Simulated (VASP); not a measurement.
A run of VASP 6.6.1:

File INCAR:

```
SYSTEM = CdTe
ALGO = Normal
EDIFF = 1E-6
ENCUT = 520
GGA = PE
ISIF = 2
ISMEAR = 0
LASPH = .TRUE.
LCHARG = .FALSE.
LREAL = .FALSE.
LWAVE = .FALSE.
NBANDS = 16
NELM = 100
PREC = Accurate
SIGMA = 0.05
```

File KPOINTS:

```
k-points
0
G
  6 6 6
  0 0 0
```

File POSCAR:

```
CdTe
1.0
   -0.0320500000      3.2050000000      3.2050000000
    3.2050000000     -0.0320500000      3.2050000000
    3.1729500000      3.1729500000      0.0000000000
Cd Te
1 1
Direct
    0.0000000000      0.0000000000      0.0000000000
    0.2500000000      0.2500000000      0.2500000000
```

Potentials or basis: VASP PAW PBE potentials, release 64 (Cd, Te).

Launch:

```sh
$ cat potpaw_PBE.64/Cd/POTCAR potpaw_PBE.64/Te/POTCAR > POTCAR
$ mpirun -np 1 vasp_std > vasp.out
```

Hardware: 1 thread of Intel(R) Xeon(R) Platinum 8375C CPU @ 2.90GHz (Ice Lake), on a shared host.

Estimate the wall time of this run.

Run time: 49 s on 1 thread of Intel(R) Xeon(R) Platinum 8375C CPU @ 2.90GHz (Ice Lake), with other jobs on the host, peak memory 0.22 GiB. Counts: scf iterations 12, k points 46.
